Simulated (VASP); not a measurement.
# Co (P6_3/mmc) in VASP: relaxation of cell and atoms with PBE

Aim: the relaxation of cell and atoms of Co with PBE.

All numbers are computed with VASP 6.6.1; they aren't measurements. Logs are shortened: lines on timing, memory, paths and dates and some standing lists are left out, and cuts for length are marked.

## (1) The cell of the first run

It takes space group P6_3/mmc (No. 194, hexagonal). Conventional cell: a = 2.487 Å, b = 2.487 Å, c = 4.042 Å, α = 90.00°, β = 90.00°, γ = 120.00°. Within 3.3 Å of Co (site symmetry -6m2) lie 12 Co at 2.48 to 2.49 Å.

## (2) Relaxation of cell and atoms, PBE, collinear spin, ferromagnetic start

INCAR

```
SYSTEM = Co
ALGO     = Normal         ! electronic algorithm
EDIFF    = 1E-6           ! SCF threshold, eV
EDIFFG   = -0.01          ! ionic threshold
ENCUT    = 600            ! plane-wave cutoff, eV
GGA      = PE             ! functional
IBRION   = 2              ! ionic algorithm
ISIF     = 3              ! what is computed and relaxed
ISMEAR   = 0              ! smearing method
ISPIN    = 2              ! spin polarisation
LASPH    = .True.         ! aspherical terms in the spheres
LCHARG   = .False.        ! write CHGCAR
LMAXMIX  = 4              ! l up to which the mixer works
LORBIT   = 11             ! projections on sites
LREAL    = .False.        ! projectors in reciprocal space
LWAVE    = .False.        ! write WAVECAR
MAGMOM   = 1.81 1.81      ! initial moments
NELM     = 150            ! most SCF steps
NSW      = 80             ! ionic steps
PREC     = Accurate       ! precision mode
SIGMA    = 0.1            ! smearing width, eV
```

KPOINTS

```
k-points
0
Gamma
  21 21 10
  0 0 0
```

POSCAR

```
Co
1.0
    2.4874137999      0.0000000000      0.0000000000
   -1.2437068999      2.1541635404      0.0000000000
    0.0000000000      0.0000000000      4.0418952933
Co
2
Direct
    0.3333333333      0.6666666667      0.2500000000
    0.6666666667      0.3333333333      0.7500000000
```

Potentials or basis: VASP PAW PBE potentials, release 64 (Co).

On the command line:

```
$ cat potpaw_PBE.64/Co/POTCAR > POTCAR
$ mpirun -np 1 vasp_std > vasp.out
```

OUTCAR:

```text
SYSTEM = Co
   EDIFF = 1E-6
   EDIFFG = -0.01
   ENCUT = 600
   GGA = PE
   IBRION = 2
   ISIF = 3
   ISMEAR = 0
   ISPIN = 2
   LASPH = .True.
   LORBIT = 11
   LREAL = .False.
   NELM = 150
   NSW = 80
   PREC = Accurate

 ion  position               nearest neighbor table
   1  0.333  0.667  0.250-   2 2.48   2 2.48   2 2.48   2 2.48   2 2.48   2 2.48
   2  0.667  0.333  0.750-   1 2.48   1 2.48   1 2.48   1 2.48   1 2.48   1 2.48

  LATTYP: Found a hexagonal cell.
 ALAT       =     2.4874137999
 C/A-ratio  =     1.6249388395

  Lattice vectors:

 A1 = (   2.4874137999,   0.0000000000,   0.0000000000)
 A2 = (  -1.2437068999,   2.1541635404,   0.0000000000)
 A3 = (   0.0000000000,   0.0000000000,   4.0418952933)

Analysis of symmetry for initial positions (statically):
=====================================================================
 Subroutine PRICEL returns:
 Original cell was already a primitive cell.

 Routine SETGRP: Setting up the symmetry group for a
 hexagonal supercell.

 Subroutine GETGRP returns: Found 24 space group operations
 (whereof 12 operations were pure point group operations)
 out of a pool of 24 trial point group operations.

The static configuration has the point symmetry D_3d.
 The point group associated with its full space group is D_6h.

Analysis of symmetry for dynamics (positions and initial velocities):
=====================================================================
 Subroutine PRICEL returns:
 Original cell was already a primitive cell.

 Routine SETGRP: Setting up the symmetry group for a
 hexagonal supercell.

 Subroutine GETGRP returns: Found 24 space group operations
 (whereof 12 operations were pure point group operations)
 out of a pool of 24 trial point group operations.

The dynamic configuration has the point symmetry D_3d.
 The point group associated with its full space group is D_6h.

Analysis of structural, dynamic, and magnetic symmetry:
=====================================================================
 Subroutine PRICEL returns:
 Original cell was already a primitive cell.

 Routine SETGRP: Setting up the symmetry group for a
 hexagonal supercell.

 Subroutine GETGRP returns: Found 24 space group operations
 (whereof 12 operations were pure point group operations)
 out of a pool of 24 trial point group operations.

The overall configuration has the point symmetry D_3d.
 The point group associated with its full space group is D_6h.

 Subroutine INISYM returns: Found 24 space group operations
 (whereof 12 operations are pure point group operations),
 and found     1 'primitive' translations

----------------------------------------------------------------------------------------

                                     Primitive cell

  volume of cell :      21.6577

  direct lattice vectors                    reciprocal lattice vectors
     2.487413800  0.000000000  0.000000000     0.402023982  0.232108654  0.000000000
    -1.243706900  2.154163540  0.000000000     0.000000000  0.464217308  0.000000000
     0.000000000  0.000000000  4.041895293     0.000000000  0.000000000  0.247408685

  length of vectors
     2.487413800  2.487413800  4.041895293     0.464217308  0.464217308  0.247408685

  position of ions in fractional coordinates (direct lattice)
     0.333333333  0.666666667  0.250000000
     0.666666667  0.333333333  0.750000000

  ion indices of the primitive-cell ions
   primitive index   ion index
                 1           1
                 2           2

----------------------------------------------------------------------------------------

 KPOINTS: k-points

Automatic generation of k-mesh.
 Grid dimensions read from file:
 generate k-points for:   21   21   10

 Generating k-lattice:

  Cartesian coordinates                     Fractional coordinates (reciprocal lattice)
     0.019143999  0.011052793  0.000000000     0.047619048  0.000000000  0.000000000
     0.000000000  0.022105586  0.000000000     0.000000000  0.047619048  0.000000000
     0.000000000  0.000000000  0.024740869     0.000000000  0.000000000  0.100000000

  Length of vectors
     0.022105586  0.022105586  0.024740869

  Shift w.r.t. Gamma in fractional coordinates (k-lattice)
     0.000000000  0.000000000  0.000000000

 Subroutine IBZKPT returns following result:
 ===========================================

 Found    288 irreducible k-points:

 Following reciprocal coordinates:
            Coordinates               Weight
  0.000000  0.000000  0.000000      1.000000
  0.047619  0.000000  0.000000      6.000000
  0.095238  0.000000  0.000000      6.000000
  0.142857  0.000000  0.000000      6.000000
  0.190476  0.000000  0.000000      6.000000
  0.238095 -0.000000  0.000000      6.000000
[... 16 lines left out ...]
  0.142857  0.095238  0.000000     12.000000
  0.190476  0.095238  0.000000     12.000000
 [... further k-points ...]
   k-points           NKPTS =    288   k-points in BZ     NKDIM =    288   number of bands    NBANDS=     15
   number of dos      NEDOS =    301   number of ions     NIONS =      2
   total plane-waves  NPLWV =  12800
   dimension x,y,z NGX =    20 NGY =   20 NGZ =   32
   dimension x,y,z NGXF=    40 NGYF=   40 NGZF=   64
   ions per type =               2
   NGX,Y,Z   is equivalent  to a cutoff of  13.37, 13.37, 13.16 a.u.
   NGXF,Y,Z  is equivalent  to a cutoff of  26.73, 26.73, 26.32 a.u.
 SYSTEM =  Co
   PREC   = accura    normal or accurate (medium, high low for compatibility)
   ISTART =      0    job   : 0-new  1-cont  2-samecut
   ICHARG =      2    charge: 1-file 2-atom 10-const
   ISPIN  =      2    spin polarized calculation?
   LNONCOLLINEAR =      F non collinear calculations
   LSORBIT =      F    spin-orbit coupling
   LASPH  =      T    aspherical Exc in radial PAW
   ENCUT  =  600.0 eV  44.10 Ry    6.64 a.u.   4.97  4.97  8.07*2*pi/ulx,y,z
   NELM   =    150;   NELMIN=  2; NELMDL= -5     # of ELM steps
   EDIFF  = 0.1E-05   stopping-criterion for ELM
   LREAL  =      F    real-space projection
   EDIFFG = -.1E-01   stopping-criterion for IOM
   NSW    =     80    number of steps for IOM
   IBRION =      2    ionic relax: 0-MD 1-quasi-New 2-CG
   NFREE  =      1    steps in history (QN), initial steepest desc. (CG)
   ISIF   =      3    stress and relaxation
   ISYM   =      2    0-nonsym 1-usesym 2-fastsym
   POTIM  = 0.5000    time-step for ionic-motion
   TEBEG  =    0.0;   TEEND  =   0.0 temperature during run
   PSTRESS=    0.0 pullay stress
   NELECT =      18.0000    total number of electrons
   NUPDOWN=      -1.0000    fix difference up-down
   EMIN   =  10.00;   EMAX   =-10.00  energy-range for DOS
   EFERMI =   0.00;   METHOD = LEGACY
   ISMEAR =     0;   SIGMA  =   0.10  broadening in eV -4-tet -1-fermi 0-gaus
   EFERMI_NEDOS =   21; number of points for ismear=-14 and -15
   IALGO  =     38    algorithm
   IMIX   =      4    mixing-type and parameters
     AMIX     =   0.40;   BMIX     =  1.00
     AMIX_MAG =   1.60;   BMIX_MAG =  1.00
  volume/ion in A,a.u.               =      10.83        73.08
  Fermi-wavevector in a.u.,A,eV,Ry     =   1.539200  2.908666 32.234064  2.369137
  Thomas-Fermi vector in A             =   2.645461
   LORBIT       =     11    0 simple, 1 ext, 2 COOP (PROOUT), +10 PAW based schemes
   GGA     = PE    functional components
   LHFCALC =     F    Hartree Fock is set to
   AEXX    =    0.0000 exact exchange contribution
   IVDW    =     0    specifies the selected vdW correction
   LEPSILON=     F    determine dielectric tensor
   LRPA    =     F    only Hartree local field effects (RPA)
 conjugate gradient relaxation of ions
 spin polarized calculation
 Gauss-broadening in eV      SIGMA  =   0.10
  energy-cutoff  :      600.00
  volume of cell :       21.66
 maximum number of plane-waves:       756
 NGX is ok and might be reduce to    20
   NGX =  9   NGY =  9   NGZ = 17

--------------------------------------- Ionic step        1  -------------------------------------------

 number of electron      17.9999996 magnetization       3.2011030

 Free energy of the ion-electron system (eV)
  ---------------------------------------------------
  ext. energy  EPLUGINS =         0.00000000
  ---------------------------------------------------
  free energy    TOTEN  =       -14.07354661 eV

  energy without entropy =      -14.06424979  energy(sigma->0) =      -14.06889820

------------------------ aborting loop because EDIFF is reached ----------------------------------------

  FORCE on cell =-STRESS in cart. coord.  units (eV):
  Direction    XX          YY          ZZ          XY          YZ          ZX
  --------------------------------------------------------------------------------------
  -------------------------------------------------------------------------------------
  Total        0.0254487      0.0254487     -0.1737755      0.0000000      0.0000000     -0.0000000
  in kB        1.8826260      1.8826260    -12.8554492      0.0000000      0.0000000     -0.0000000
  external PRESSURE =      -3.0300658 kB  Pullay stress =       0.0000000 kB
[... 129 lines left out ...]
  energy  without entropy=      -14.0646919916  energy(sigma->0) =      -14.06930018

--------------------------------------- Ionic step        5  -------------------------------------------

 number of electron      17.9999994 magnetization       3.1969466

 Free energy of the ion-electron system (eV)
  ---------------------------------------------------
  ext. energy  EPLUGINS =         0.00000000
  ---------------------------------------------------
  free energy    TOTEN  =       -14.07392141 eV

  energy without entropy =      -14.06470427  energy(sigma->0) =      -14.06931284

 E-fermi :  10.2936     XC(G=0): -13.4234

 val. band max:       10.2932457312   @ k =   0.3810   0.1905   0.5000
 cond. band min:      10.2941940368   @ k =   0.3333   0.0952   0.2000
 fundamental gap:      0.0009483055
 Fermi energy:        10.2936187192

 spin component 1

 k-point     1 :       0.0000    0.0000    0.0000
  band No.  band energies     occupation
      1       1.3781      1.00000
      2       5.1613      1.00000
      3       7.6905      1.00000
      4       7.7094      1.00000
      5       7.7094      1.00000
      6       8.0229      1.00000
      7       8.0229      1.00000
      8       8.3661      1.00000
      9       8.3661      1.00000
     10       9.4719      1.00000
     11       9.4719      1.00000
     12      10.2348      0.79729
     13      16.6928      0.00000
     14      32.3040      0.00000
     15      34.8939      0.00000
[... 399 lines left out ...]
      1       3.4343      1.00000
      2       6.0471      1.00000
      3       6.8082      1.00000
      4       6.8966      1.00000
      5       7.7362      1.00000
      6       7.7692      1.00000
      7       8.2369      1.00000
      8       8.4125      1.00000
      9       8.6859      1.00000
     10       8.9875      1.00000
     11       9.5969      1.00000
     12      14.7636      0.00000
     13      17.2211      0.00000
     14      23.5422      0.00000
     15      26.0395      0.00000

 [... further k-points ...]

 spin component 2

 k-point     1 :       0.0000    0.0000    0.0000
  band No.  band energies     occupation
      1       1.3681      1.00000
      2       6.0964      1.00000
      3       9.3125      1.00000
      4       9.3352      1.00000
      5       9.3352      1.00000
      6       9.7025      1.00000
      7       9.7025      1.00000
      8      10.1260      0.99113
      9      10.1260      0.99113
     10      10.1655      0.96497
     11      11.3491      0.00000
     12      11.3491      0.00000
     13      17.6961      0.00000
     14      32.0155      0.00000
     15      35.2449      0.00000
[... 443 lines left out ...]
  FREE ENERGIE OF THE ION-ELECTRON SYSTEM (eV)
  ---------------------------------------------------
  free  energy   TOTEN  =       -14.0739214053 eV

  energy  without entropy=      -14.0647042696  energy(sigma->0) =      -14.06931284

 reached required accuracy - stopping structural energy minimisation

 total charge

# of ion       s       p       d       tot
------------------------------------------
    1        0.490   0.524   7.265   8.279
    2        0.490   0.524   7.265   8.279
--------------------------------------------------
tot          0.979   1.048  14.530  16.558

 magnetization (x)

# of ion       s       p       d       tot
------------------------------------------
    1       -0.015  -0.055   1.689   1.618
    2       -0.015  -0.055   1.689   1.618
--------------------------------------------------
tot         -0.030  -0.111   3.378   3.237
```

Wall time 9.2 min (1 thread of Intel Xeon Platinum 8259CL at 2.50GHz (Skylake/Cascade Lake), shared host); peak memory 0.29 GiB.

Results:

* Free energy: -14.0739 eV
* Relaxed volume: 10.81 Å³/atom
* Relaxed cell: a = 2.491 Å, b = 2.491 Å, c = 4.026 Å, α = 90.00°, β = 90.00°, γ = 120.00°
* Space group after relaxing (to 0.05 Å): P6_3/mmc (No. 194)
* Energy gained by relaxing: 0.2 meV/atom
* Ionic steps: 5
* Pressure after relaxing: 0.0 GPa
* Net moment: 3.20 μB per cell
* Site moments: Co +1.62 μB
* Valence electrons inside the program's atomic spheres: Co 8.28

The path:
```
step  energy change (eV)  largest force (eV/Å)  pressure (GPa)  volume (Å³)
   1              0.0000                0.0000           -0.30        21.66
   2             -0.0003                0.0000            0.33        21.59
   3             -0.0003                0.0000            0.26        21.60
   4             -0.0004                0.0000           -0.16        21.65
   5             -0.0004                0.0000           -0.03        21.63
```

Final structure:
```xyz
2
Lattice="2.4906 0.0000 0.0000 -1.2453 2.1569 0.0000 0.0000 0.0000 4.0260" Properties=species:S:1:pos:R:3 pbc="T T T"
Co    0.0000    1.4379    1.0065
Co    1.2453    0.7190    3.0195
```

Levels at points of the mesh, in eV from the Fermi level:
Spin up:
| k point | band 8 | band 9 | band 10 | band 11 | band 12 | band 13 | band 14 | band 15 |
| --- | --- | --- | --- | --- | --- | --- | --- | --- |
| (0.00, 0.00, 0.00) | -1.93 | -1.93 | -0.82 | -0.82 | -0.06 | 6.40 | 22.01 | 24.60 |
| (0.00, 0.00, 0.50) | -2.65 | -1.13 | -1.13 | -1.13 | -1.13 | 15.08 | 15.08 | 22.74 |
Spin down:
```
           k point  band 3  band 4  band 5  band 6  band 7  band 8  band 9  band 10  band 11  band 12
(0.00, 0.00, 0.00)   -0.98   -0.96   -0.96   -0.59   -0.59   -0.17   -0.17    -0.13     1.06     1.06
(0.00, 0.00, 0.50)   -1.53   -1.53   -1.02   -1.02   -1.02   -1.02    0.72     0.72     0.72     0.72
```
